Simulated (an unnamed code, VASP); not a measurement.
One calculation of LuH2, two programs

The input POSCAR:

```
LuH2
1.0
    0.0000000000      2.4626852475      2.4626852475
    2.4626852475      0.0000000000      2.4626852475
    2.4626852475      2.4626852475      0.0000000000
Lu H
1 2
Direct
    0.0000000000      0.0000000000      0.0000000000
    0.2500000000      0.2500000000      0.2500000000
    0.7500000000      0.7500000000      0.7500000000
```

The input INCAR.step1:

```
SYSTEM = LuH2
PREC     = Accurate       ! precision mode
ENCUT    = 520            ! plane-wave cutoff, eV
ISMEAR   = 0              ! smearing method
SIGMA    = 0.05           ! smearing width, eV
LREAL    = .False.        ! projectors in reciprocal space
LASPH    = .True.         ! aspherical terms in the spheres
NELM     = 60             ! most SCF steps
NBANDS   = 20             ! bands
GGA      = PE             ! functional
ALGO     = Normal         ! electronic algorithm
EDIFF    = 1E-4           ! SCF threshold, eV
LWAVE    = .True.         ! write WAVECAR
LCHARG   = .False.        ! write CHGCAR
```

File INCAR.step2:

```
SYSTEM = LuH2
PREC     = Accurate       ! precision mode
ENCUT    = 520            ! plane-wave cutoff, eV
EDIFF    = 1E-6           ! SCF threshold, eV
ISMEAR   = 0              ! smearing method
SIGMA    = 0.05           ! smearing width, eV
LREAL    = .False.        ! projectors in reciprocal space
LASPH    = .True.         ! aspherical terms in the spheres
NELM     = 60             ! most SCF steps
ALGO     = Normal         ! electronic algorithm
ISIF     = 2              ! what is computed and relaxed
LWAVE    = .False.        ! write WAVECAR
LCHARG   = .False.        ! write CHGCAR
METAGGA  = R2SCAN         ! meta-GGA
LMIXTAU  = .True.       
NBANDS   = 20             ! bands
ISTART   = 1
```

The input KPOINTS:

```
regular mesh
0
Gamma
  14 14 14
  0 0 0
```

Input for the unnamed code:

```yaml
crystal:
  lattice:
    - [0.0, 2.4626852475, 2.4626852475]
    - [2.4626852475, 0.0, 2.4626852475]
    - [2.4626852475, 2.4626852475, 0.0]
  atoms:
    - { symbol: Lu, position: [0.0, 0.0, 0.0] }
    - { symbol: H, position: [0.25, 0.25, 0.25] }
    - { symbol: H, position: [0.75, 0.75, 0.75] }
basis:
  ecutwfc: 500
  ecutrho_ratio: 4
kpoints:
  mp_grid: { grid: [14, 14, 14] }
hamiltonian:
  xc: r2scan
scf:
  occupations: { method: gaussian, width: 0.05 }
output:
  forces: true
  stress: true
  eigenvalues: true
```

Alike in both runs: task single point; functional r2SCAN; k mesh 14 × 14 × 14; occupations gaussian, width 0.05 eV; no spin polarisation.

|  | VASP | unnamed code |
| --- | --- | --- |
| version | VASP 6.6.1 | unnamed code |
| potentials or method | VASP PAW PBE potentials, release 64 (Lu, H), cutoff 520 eV | scalar-relativistic, plane waves, PAW |
| valence electrons in the cell | 27 | 27 |

|  | VASP | unnamed code | unnamed code less VASP |
| --- | --- | --- | --- |
| gap on the k mesh at the Fermi level (eV) | none | none | - |
| pressure (GPa) | 4.9 | 4.3 | -0.62 |

VASP's potentials were made for PBE, not for r2SCAN. A gap of «none» marks a metal or a gap that the smearing closes. The functional is the same, so the differences come from potentials, cutoffs and numerics.

Spin-orbit coupling is off throughout.

Cost of the runs:

|  | unnamed code | VASP |
| --- | --- | --- |
| wall time | 6.1 s | not given |
| run on | 1 thread | 1 core |
| processor | Intel Xeon Platinum 8375C (Ice Lake) | AMD EPYC 9R45 (Zen 5) |
| launch command | `dft run input.yaml --threads 1 --pin off --max-ram 2560MiB --backend cpu --events-out ev --progress --plain --runs-dir out` | `mpirun -np 1 vasp_std > vasp.out` |

Each time is that of a single run on a shared host, so it is rough. A time includes anything else that the run computed. The unnamed code was a development build.
